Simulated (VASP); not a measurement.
# Mn (P6_3/mmc) in VASP: relaxation of cell and atoms with PBEsol

Aim: the relaxation of cell and atoms of Mn with PBEsol.

Program: VASP 6.6.1. These are calculated values, not measurements. Logs are shortened: lines on timing, memory, paths and dates and some standing lists are left out, and cuts for length are marked.

**1. The cell of the first run**

The structure is hexagonal, space group P6_3/mmc (No. 194). The conventional cell has a = 2.450 Å, b = 2.450 Å, c = 3.974 Å, α = 90.00°, β = 90.00°, γ = 120.00°. Within 3.2 Å of Mn (site symmetry -6m2) lie 12 Mn at 2.44 to 2.45 Å.

**2. Relaxation of cell and atoms, PBEsol**

The input, INCAR:

```
SYSTEM = Mn
PREC = Accurate
ENCUT = 600
EDIFF = 1E-6
ISMEAR = 0
SIGMA = 0.1
LREAL = .FALSE.
LASPH = .TRUE.
NELM = 100
ALGO = Fast
ISIF = 3
LWAVE = .FALSE.
LCHARG = .FALSE.
GGA = PS
IBRION = 2
NSW = 80
EDIFFG = -0.01
```

The input, KPOINTS:

```
Automatic mesh
0
G
  18 18 10
  0 0 0
```

The input, POSCAR:

```
Mn
1.0
    2.4497528627      0.0000000000      0.0000000000
   -1.2248764313      2.1215482121      0.0000000000
    0.0000000000      0.0000000000      3.9743250382
Mn
2
Direct
    0.3333333333      0.6666666667      0.2500000000
    0.6666666667      0.3333333333      0.7500000000
```

Potentials or basis: VASP PAW PBE potentials, release 64 (Mn_pv).

The run is started by

```console
> cat potpaw_PBE.64/Mn_pv/POTCAR > POTCAR
> mpirun -np 1 vasp_std > vasp.out
```

OUTCAR:

```text
SYSTEM = Mn
   PREC = Accurate
   ENCUT = 600
   EDIFF = 1E-6
   ISMEAR = 0
   LREAL = .FALSE.
   LASPH = .TRUE.
   NELM = 100
   ISIF = 3
   GGA = PS
   IBRION = 2
   NSW = 80
   EDIFFG = -0.01

 ion  position               nearest neighbor table
   1  0.333  0.667  0.250-   2 2.44   2 2.44   2 2.44   2 2.44   2 2.44   2 2.44
   2  0.667  0.333  0.750-   1 2.44   1 2.44   1 2.44   1 2.44   1 2.44   1 2.44

  LATTYP: Found a hexagonal cell.
 ALAT       =     2.4497528627
 C/A-ratio  =     1.6223371340

  Lattice vectors:

 A1 = (   2.4497528627,   0.0000000000,   0.0000000000)
 A2 = (  -1.2248764313,   2.1215482121,   0.0000000000)
 A3 = (   0.0000000000,   0.0000000000,   3.9743250382)

Analysis of symmetry for initial positions (statically):
=====================================================================
 Subroutine PRICEL returns:
 Original cell was already a primitive cell.

 Routine SETGRP: Setting up the symmetry group for a
 hexagonal supercell.

 Subroutine GETGRP returns: Found 24 space group operations
 (whereof 12 operations were pure point group operations)
 out of a pool of 24 trial point group operations.

The static configuration has the point symmetry D_3d.
 The point group associated with its full space group is D_6h.

Analysis of symmetry for dynamics (positions and initial velocities):
=====================================================================
 Subroutine PRICEL returns:
 Original cell was already a primitive cell.

 Routine SETGRP: Setting up the symmetry group for a
 hexagonal supercell.

 Subroutine GETGRP returns: Found 24 space group operations
 (whereof 12 operations were pure point group operations)
 out of a pool of 24 trial point group operations.

The dynamic configuration has the point symmetry D_3d.
 The point group associated with its full space group is D_6h.

 Subroutine INISYM returns: Found 24 space group operations
 (whereof 12 operations are pure point group operations),
 and found     1 'primitive' translations

----------------------------------------------------------------------------------------

                                     Primitive cell

  volume of cell :      20.6556

  direct lattice vectors                    reciprocal lattice vectors
     2.449752863  0.000000000  0.000000000     0.408204442  0.235676944  0.000000000
[... 95 lines left out ...]
   TEBEG  =    0.0;   TEEND  =   0.0 temperature during run
   PSTRESS=    0.0 pullay stress
   NELECT =      26.0000    total number of electrons
   NUPDOWN=      -1.0000    fix difference up-down
   EMIN   =  10.00;   EMAX   =-10.00  energy-range for DOS
   EFERMI =   0.00;   METHOD = LEGACY
   ISMEAR =     0;   SIGMA  =   0.10  broadening in eV -4-tet -1-fermi 0-gaus
   EFERMI_NEDOS =   21; number of points for ismear=-14 and -15
   IALGO  =     68    algorithm
   IMIX   =      4    mixing-type and parameters
     AMIX     =   0.40;   BMIX     =  1.00
     AMIX_MAG =   1.60;   BMIX_MAG =  1.00
  volume/ion in A,a.u.               =      10.33        69.70
  Fermi-wavevector in a.u.,A,eV,Ry     =   1.767610  3.340298 42.510652  3.124445
  Thomas-Fermi vector in A             =   2.834961
   LORBIT       =      0    0 simple, 1 ext, 2 COOP (PROOUT), +10 PAW based schemes
   GGA     = PS    functional components
   LHFCALC =     F    Hartree Fock is set to
   AEXX    =    0.0000 exact exchange contribution
   IVDW    =     0    specifies the selected vdW correction
   LEPSILON=     F    determine dielectric tensor
   LRPA    =     F    only Hartree local field effects (RPA)
 conjugate gradient relaxation of ions
 non-spin polarized calculation
 RMM-DIIS sequential band-by-band and
 Gauss-broadening in eV      SIGMA  =   0.10
  energy-cutoff  :      600.00
  volume of cell :       20.66
 maximum number of plane-waves:       706
 NGX is ok and might be reduce to    20
   NGX =  9   NGY =  9   NGZ = 15

--------------------------------------- Ionic step        1  -------------------------------------------

 number of electron      26.0000008 magnetization

 Free energy of the ion-electron system (eV)
  ---------------------------------------------------
  ext. energy  EPLUGINS =         0.00000000
  ---------------------------------------------------
  free energy    TOTEN  =       -19.42037464 eV

  energy without entropy =      -19.40612231  energy(sigma->0) =      -19.41324847

------------------------ aborting loop because EDIFF is reached ----------------------------------------

  FORCE on cell =-STRESS in cart. coord.  units (eV):
  Direction    XX          YY          ZZ          XY          YZ          ZX
  --------------------------------------------------------------------------------------
  -------------------------------------------------------------------------------------
  Total       -0.0109644     -0.0109644     -0.1762976     -0.0000000     -0.0000000      0.0000000
  in kB       -0.8504689     -0.8504689    -13.6747194     -0.0000000     -0.0000000      0.0000000
  external PRESSURE =      -5.1252191 kB  Pullay stress =       0.0000000 kB
[... 275 lines left out ...]
--------------------------------------- Ionic step        9  -------------------------------------------

 number of electron      26.0000006 magnetization

 Free energy of the ion-electron system (eV)
  ---------------------------------------------------
  ext. energy  EPLUGINS =         0.00000000
  ---------------------------------------------------
  free energy    TOTEN  =       -19.42060082 eV

  energy without entropy =      -19.40627359  energy(sigma->0) =      -19.41343720

 E-fermi :  10.7814     XC(G=0): -14.4400

 val. band max:       10.7783225549   @ k =   0.2778   0.2778   0.5000
 cond. band min:      10.7819905178   @ k =   0.2778   0.1667   0.5000
 fundamental gap:      0.0036679630
 Fermi energy:        10.7813971358

 k-point     1 :       0.0000    0.0000    0.0000
  band No.  band energies     occupation
      1     -37.4091      2.00000
      2     -36.6426      2.00000
      3     -36.6426      2.00000
      4     -36.5224      2.00000
      5     -36.5224      2.00000
      6     -36.5116      2.00000
[... 457 lines left out ...]
      4     -36.8707      2.00000
      5     -36.7213      2.00000
      6     -36.6764      2.00000
[... 9 lines left out ...]
     16      12.7699      0.00000
     17      14.4381      0.00000

 [... further k-points ...]

------------------------ aborting loop because EDIFF is reached ----------------------------------------

  FORCE on cell =-STRESS in cart. coord.  units (eV):
  Direction    XX          YY          ZZ          XY          YZ          ZX
  --------------------------------------------------------------------------------------
  -------------------------------------------------------------------------------------
  Total        0.0092555      0.0092555      0.0039598      0.0000000      0.0000000      0.0000000
  in kB        0.7188566      0.7188566      0.3075486      0.0000000      0.0000000      0.0000000
  external PRESSURE =       0.5817539 kB  Pullay stress =       0.0000000 kB
[... 17 lines left out ...]
  FREE ENERGIE OF THE ION-ELECTRON SYSTEM (eV)
  ---------------------------------------------------
  free  energy   TOTEN  =       -19.4206008166 eV

  energy  without entropy=      -19.4062735923  energy(sigma->0) =      -19.41343720

 reached required accuracy - stopping structural energy minimisation
```

OSZICAR:

```text
N       E                     dE             d eps       ncg     rms          rms(c)
DAV:   1     0.253516310997E+03    0.25352E+03   -0.17699E+04  7588   0.240E+03
DAV:   2    -0.126914643860E+02   -0.26621E+03   -0.26308E+03  7606   0.546E+02
[... 64 lines left out ...]
DAV:   1    -0.194209831452E+02   -0.40254E-03   -0.86227E-03  7755   0.110E+00    0.160E-01
RMM:   2    -0.194206222922E+02    0.36085E-03   -0.13241E-03  7621   0.439E-01    0.495E-02
RMM:   3    -0.194205985805E+02    0.23712E-04   -0.13903E-04  7653   0.120E-01    0.175E-02
RMM:   4    -0.194205992160E+02   -0.63548E-06   -0.32528E-05  7586   0.483E-02    0.538E-03
RMM:   5    -0.194206005711E+02   -0.13551E-05   -0.79491E-06  6066   0.353E-02    0.466E-03
RMM:   6    -0.194206008166E+02   -0.24548E-06   -0.30293E-06  4785   0.206E-02
   9 F= -.19420601E+02 E0= -.19413437E+02  d E =-.575487E-04
```

Run time: 2.2 min. Hardware: 1 thread of Intel Xeon 6975P-C (Granite Rapids), shared host; peak memory 0.2 GiB.

Results:

```yaml
Free_energy: -19.4206 eV
Relaxed_volume: 10.31 Å³/atom
Relaxed_cell: a = 2.451 Å, b = 2.451 Å, c = 3.964 Å, α = 90.00°, β = 90.00°, γ = 120.00°
Space_group_after_relaxing_to_0.05_Å: P6_3/mmc (No. 194)
Energy_gained_by_relaxing: 0.1 meV/atom
Ionic_steps: 9
Pressure_after_relaxing: 0.1 GPa
Band_gap_on_the_k_mesh: zero (band 13 reaches 11.99 eV, above the bottom of band 14 at 9.69 eV)
```

Step by step:
```
step  energy change (eV)  largest force (eV/Å)  pressure (GPa)  volume (Å³)
   1              0.0000                0.0000           -0.51        20.66
   2              0.0000                0.0000            1.03        20.56
   3             -0.0002                0.0000            0.54        20.61
   4             -0.0002                0.0000            0.17        20.62
   5             -0.0002                0.0000            0.31        20.61
   6             -0.0002                0.0000            0.27        20.61
   7             -0.0002                0.0000            0.28        20.61
   8             -0.0002                0.0000           -0.12        20.64
   9             -0.0002                0.0000            0.06        20.63
```

Final structure:
```cif
data_structure
_symmetry_space_group_name_H-M 'P 1'
_symmetry_Int_Tables_number 1
_cell_length_a 2.4515
_cell_length_b 2.4515
_cell_length_c 3.9636
_cell_angle_alpha 90.000
_cell_angle_beta 90.000
_cell_angle_gamma 120.000
_cell_volume 20.63
loop_
_atom_site_label
_atom_site_type_symbol
_atom_site_fract_x
_atom_site_fract_y
_atom_site_fract_z
_atom_site_occupancy
Mn1 Mn 0.33333 0.66667 0.25000 1
Mn2 Mn 0.66667 0.33333 0.75000 1
```

Levels at points of the mesh, in eV from the Fermi level:
| k point | band 10 | band 11 | band 12 | band 13 | band 14 | band 15 | band 16 | band 17 |
| --- | --- | --- | --- | --- | --- | --- | --- | --- |
| (0.00, 0.00, 0.00) | -1.00 | -1.00 | -0.50 | -0.50 | 0.05 | 0.05 | 0.81 | 1.71 |
| (0.50, 0.00, 0.00) | -1.37 | -1.23 | -0.97 | -0.43 | 1.94 | 2.10 | 2.17 | 3.80 |
| (0.00, 0.00, 0.50) | -1.61 | -1.09 | -1.09 | -1.09 | -1.09 | 1.27 | 1.27 | 1.27 |
| (0.50, 0.00, 0.50) | -2.79 | 0.20 | 0.20 | 0.92 | 0.92 | 2.08 | 2.08 | 3.35 |

Caveat: the PAW data sets were made with another functional, which shifts forces and pressure a little; the run has no spin polarisation.
